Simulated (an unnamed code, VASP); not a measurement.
SiN in VASP and in the unnamed code

```
Si N
1.0
     2.59727    0.00000    0.00000
     0.00000    2.59727    0.00000
     0.00000    0.00000    3.40428
Si N
1 1
Direct
  0.50000 0.50000 0.50000
  0.00000 0.00000 0.00000
```

Alike in both runs: task single point; functional PBE; k mesh 8 × 8 × 6; occupations gaussian, width 0.1 eV; collinear spin.

|  | VASP | unnamed code |
| --- | --- | --- |
| version | VASP 6.6.1 | unnamed code |
| potentials or method | VASP PAW PBE potentials, release 64 (Si, N) | scalar-relativistic, plane waves, PAW |
| plane-wave cutoff (eV) | 600 | 420 |
| valence electrons in the cell | 9 | 9 |

The unnamed code gave:

* gap on the k mesh at the Fermi level (eV): none
* pressure (GPa): -13.0
* traceless stress, the component that is largest in VASP (GPa): -23.00
* net moment per atom (μB): 0.20
* size of the moment on the site where the two differ most (μB): 0.36

Problem. Which values does VASP return?

Solution. gap on the k mesh at the Fermi level (eV): none; pressure (GPa): -13.1; traceless stress, the component that is largest in VASP (GPa): -22.95; net moment per atom (μB): 0.20; size of the moment on the site where the two differ most (μB): 0.28.

Site moments also hang on the region over which each program counts them. A gap of «none» marks a metal or a gap that the smearing closes.

How long it took:

|  | VASP | unnamed code |
| --- | --- | --- |
| wall time | not given | 1.9 s |
| run on | 1 core | 1 thread |
| processor | Intel Xeon 8259CL | Intel Xeon 6975P-C (Granite Rapids) |
| launch command | `mpirun -np 1 vasp_std > vasp.out` | `dft run input.yaml --threads 1 --pin off --max-ram 2560MiB --backend cpu --events-out ev --progress --plain --runs-dir out` |

Each time is that of a single run on a shared host, so it is rough. A run may also have computed things that aren't shown. The unnamed code was a development build.
